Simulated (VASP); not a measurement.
Crystal: Si.

```
Si
1.0
     5.08062    0.00000    0.00000
    -3.62585    3.55892    0.00000
    -0.72738   -1.77946    4.70289
Si
4
Cartesian
  0.0000 0.0000 1.6818
  0.7274 1.7795 3.0211
  -2.0691 2.9226 0.0000
  3.5239 0.6363 0.0000
```

- Program: VASP 6.6.1
- Task: relaxation of volume and atoms at fixed shape
- Functional: LDA
- Potentials or basis: VASP PAW LDA potentials, release 64 (Si)
- Cutoff: 500 eV
- k mesh: 6 × 6 × 6
- Occupations: fermi-dirac, width 0.1 eV
- Spin: no spin polarisation

At the start: pressure -1.8 GPa; volume 21.26 Å³/atom.

**Question.** How do energy, volume and symmetry change on relaxing?

**Answer.** Over 3 steps the energy falls by 2.6 meV/atom and the volume is 20.81 Å³/atom (-2.1 %); space group I4/mmm (No. 139, to 0.1 Å) before and after.

Step by step:
```tsv
step	energy change (eV)	largest force (eV/Å)	pressure (GPa)	volume (Å³)
1	0.0000	0.0210	-1.83	85.04
2	-0.0060	0.0567	1.27	82.08
3	-0.0105	0.0249	-0.01	83.23
```

Final structure:
```
CELL_PARAMETERS angstrom
5.04449 0.00000 0.00000
-3.60007 3.53361 0.00000
-0.72221 -1.76681 4.66944
ATOMIC_POSITIONS crystal
Si 0.17874 0.17874 0.35747
Si 0.82126 0.82126 0.64253
Si 0.17874 0.82126 0.00000
Si 0.82126 0.17874 0.00000
```

Timing: the LDA cell relaxation behind this (4 atoms in its input) needed 87 s of wall time on one MPI rank of Intel Xeon 8481C. The command was `mpirun -np 1 vasp_std > vasp.out`. The host was shared with other jobs.
